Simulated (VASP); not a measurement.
## HfHCl3: single point with PBE

HfHCl3:

```
CELL_PARAMETERS angstrom
-1.99192 2.52865 6.64371
1.99192 -2.52865 6.64371
1.99192 2.52865 -6.64371
ATOMIC_POSITIONS crystal
Hf 0.00000 0.00000 0.00000
H 0.00000 0.50000 0.50000
Cl 0.82382 0.82382 0.00000
Cl 0.50000 0.00000 0.50000
Cl 0.17618 0.17618 0.00000
```

The cell was generated, and may not be a known phase.

* Program: VASP 6.6.1
* Task: single point
* Functional: PBE
* Potentials or basis: VASP PAW PBE potentials, release 64 (Hf_pv, H, Cl)
* Cutoff: 500 eV
* k mesh: 4 × 4 × 4
* Occupations: gaussian, width 0.15 eV
* Spin: no spin polarisation
* Dipole correction: no
* Further INCAR settings: ALGO = Normal; EDIFF = 1e-06; NBANDS = 24

```json
{"Pressure": "-0.2 GPa", "Largest force": "0.113 eV/Å", "Band gap on the k mesh": "1.80 eV"}
```

Forces on the atoms (eV/Å):
```
Hf   0.000  0.000  0.000
H    0.000  0.000  0.000
Cl   0.000  0.000  0.113
Cl   0.000  0.000  0.000
Cl   0.000  0.000 -0.113
```

Stress tensor (GPa, compression positive):
```
-0.20  0.00  0.00
 0.00 -0.41  0.00
 0.00  0.00 -0.04
```

Levels at points of the mesh, in eV from the valence-band top:
| k point | band 12 | band 13 | band 14 | band 15 | band 16 | band 17 | band 18 | band 19 | band 20 | band 21 |
| --- | --- | --- | --- | --- | --- | --- | --- | --- | --- | --- |
| (0.00, 0.00, 0.00) | -1.74 | -1.09 | -0.76 | -0.35 | -0.29 | 2.91 | 3.34 | 3.69 | 4.23 | 6.68 |
| (0.50, 0.00, 0.00) | -1.53 | -0.94 | -0.70 | -0.49 | -0.45 | 4.22 | 4.32 | 4.38 | 6.57 | 7.62 |
| (0.00, 0.50, 0.00) | -1.54 | -1.37 | -0.86 | -0.61 | 0.00 | 1.80 | 3.49 | 3.58 | 3.58 | 4.00 |
| (0.50, 0.50, 0.00) | -1.83 | -1.13 | -0.93 | -0.37 | -0.12 | 3.51 | 3.52 | 3.77 | 4.51 | 7.75 |
| (0.50, 0.50, 0.50) | -1.24 | -1.24 | -1.02 | -0.82 | -0.61 | 2.92 | 3.68 | 3.69 | 4.38 | 7.17 |

Wall time 2.2 min on 1 thread of Intel Xeon 8481C (shared host), peak memory 0.41 GiB.

Caveat: spin-orbit coupling is left out, which moves the levels of the heavy elements. A k mesh can miss the band edges.
